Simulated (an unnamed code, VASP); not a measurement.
# Two plane-wave programs on GaH9C3

```xyz
13
Lattice="15.3576 0.0000 0.0000 0.0000 15.8576 0.0000 0.0000 0.0000 16.3576" Properties=species:S:1:pos:R:3 pbc="T T T"
Ga    7.7268    7.9919    8.1696
C     8.4685    6.6630    9.4330
C     6.1345    9.0390    8.7035
C     8.5283    8.2722    6.3834
H     9.3466    6.1441    9.0306
H     8.7518    7.1508   10.3770
H     7.7028    5.9139    9.6816
H     5.9946    9.9332    8.0831
H     5.2382    8.4094    8.5917
H     6.1849    9.3400    9.7587
H     7.7845    8.0578    5.6024
H     9.4075    7.6402    6.2110
H     8.8226    9.3245    6.2594
```

Alike in both runs: functional PBE; dispersion D3(BJ); k mesh 1 × 1 × 1; occupations gaussian, width 0.005 eV; no spin polarisation.

The unnamed code relaxed the structure, and its values are those at the end. VASP's run is a single point on that final structure, the one shown.

|  | VASP | unnamed code |
| --- | --- | --- |
| version | VASP 6.6.1 | unnamed code |
| potentials or method | VASP PAW PBE potentials, release 64 (Ga_d, C, H) | scalar-relativistic, plane waves, PAW |
| plane-wave cutoff (eV) | 520 | 420 |
| valence electrons in the cell | 34 | 34 |

|  | VASP | unnamed code | unnamed code less VASP |
| --- | --- | --- | --- |
| rms of the force components (eV/Å) | 0.015 | 0.006 | -0.0092 |

Time and hardware:

- unnamed code: 6.2 s of wall time on 1 NVIDIA H100 GPU, with 2 threads of an AMD EPYC 7R13 (Zen 3).

Each time is that of a single run on a host shared with other jobs, which can slow it. The unnamed code's time covers its whole relaxation, of 4 steps. The unnamed code was a development build. These times show the scale of the cost.
